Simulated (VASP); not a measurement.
Co3As:

```
CELL_PARAMETERS angstrom
0.00000 3.07477 3.07477
3.07477 0.00000 3.07477
3.07477 3.07477 0.00000
ATOMIC_POSITIONS crystal
Co 0.50000 0.50000 0.50000
Co 0.25000 0.25000 0.25000
Co 0.75000 0.75000 0.75000
As 0.00000 0.00000 0.00000
```

| Property | Result |
| --- | --- |
| Program | VASP 6.6.1 |
| Task | relaxation of cell and atoms |
| Functional | PBE |
| Potentials or basis | VASP PAW PBE potentials, release 64 (Co, As) |
| Cutoff | 600 eV |
| k mesh | 6 × 6 × 6 |
| Occupations | gaussian, width 0.1 eV |
| Spin | collinear spin, ferromagnetic start |
| Starting moments | [1.93, 1.72, 1.72, 0.0] μB |

At the start: pressure -22.2 GPa; volume 14.53 Å³/atom.

Question: Where does the relaxation end?

Answer: Over 3 steps the energy falls by 228.8 meV/atom and the volume is 11.77 Å³/atom (-19.0 %); space group Fm-3m (No. 225, to 0.05 Å); moment 4.30 μB per cell.

Step by step:
```tsv
step	energy change (eV)	largest force (eV/Å)	pressure (GPa)	volume (Å³)
1	0.0000	0.0000	-22.20	58.14
2	-0.6907	0.0000	18.50	42.78
3	-0.9154	0.0000	0.14	47.08
```

Final structure:
```
CELL_PARAMETERS angstrom
0.00000 2.86601 2.86601
2.86601 0.00000 2.86601
2.86601 2.86601 0.00000
ATOMIC_POSITIONS crystal
Co 0.50000 0.50000 0.50000
Co 0.25000 0.25000 0.25000
Co 0.75000 0.75000 0.75000
As 0.00000 0.00000 0.00000
```

Caveat: the volume moved by over 15 % at a fixed basis, so the end points are rough.

The PBE cell relaxation behind this (4 atoms in its input) took 5.7 min of wall time on one MPI rank of AMD EPYC 7R43 (Zen 3). Command: `mpirun -np 1 vasp_std > vasp.out`. The host was shared with other jobs.
